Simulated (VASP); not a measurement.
Wanted: the native input for a VASP 6.6.1 run.

* Task: single point
* Functional: PBE
* Potentials or basis: VASP PAW PBE potentials, release 64 (Se, Yb, W_sv)
* Cutoff: 560 eV
* k mesh: 3 × 4 × 3, shifted
* Occupations: fermi-dirac, width 0.1 eV
* Spin: no spin polarisation
* Dipole correction: no
* Second try: not_converged
* Further INCAR settings: ALGO = All; EDIFF = 1e-06; NBANDS = 60

The structure of YbWSe2 lies in POSCAR:

```
YbWSe2
1.0
    5.6752490000     -0.9907990000     -0.2531880000
   -0.4439760000      5.2013970000     -0.7528410000
    0.0811410000      1.0649160000      6.3252640000
Se Yb W
4 2 2
Direct
    0.9132190000      0.1016800000      0.5820420000
    0.4679700000      0.9215940000      0.5467020000
    0.4766560000      0.9104030000      0.9354810000
    0.1378840000      0.9845290000      0.2893950000
    0.7888070000      0.5699660000      0.4689910000
    0.2768750000      0.5183560000      0.2346140000
    0.8338880000      0.3634440000      0.9310010000
    0.3440380000      0.3569720000      0.7541350000
```

The input as run:

INCAR

```
PREC = Accurate
ENCUT = 560
EDIFF = 1E-6
ISMEAR = -1
SIGMA = 0.1
LREAL = F
LASPH = T
NELM = 300
ALGO = All
ISIF = 2
LWAVE = F
LCHARG = F
GGA = PE
NBANDS = 60
GGA_COMPAT = F
LMAXMIX = 6
ISEARCH = 1
KPAR = 4
```

KPOINTS

```
Automatic mesh
0
Gamma
  3 4 3
  0 0.5 0.5
```

Potentials or basis: VASP PAW PBE potentials, release 64 (Se, Yb, W_sv).

Run with:

```console
$ cat potpaw_PBE.64/Se/POTCAR potpaw_PBE.64/Yb/POTCAR potpaw_PBE.64/W_sv/POTCAR > POTCAR
$ mpirun -np 4 vasp_std > vasp.out
```

It gave:

```json
{
 "Pressure": "-0.4 GPa",
 "Largest force": "3.933 eV/Å",
 "Band gap on the k mesh": "zero (bands 50 and 51 overlap by 0.19 eV)"
}
```

Caveat: the k points lie up to 0.38 Å⁻¹ apart; spin-orbit coupling is left out, which moves the levels of the heavy elements.

Run time: 6.7 min on 4 MPI ranks on Intel(R) Xeon(R) Platinum 8488C (Sapphire Rapids), on a shared host, peak memory 0.64 GiB a rank.
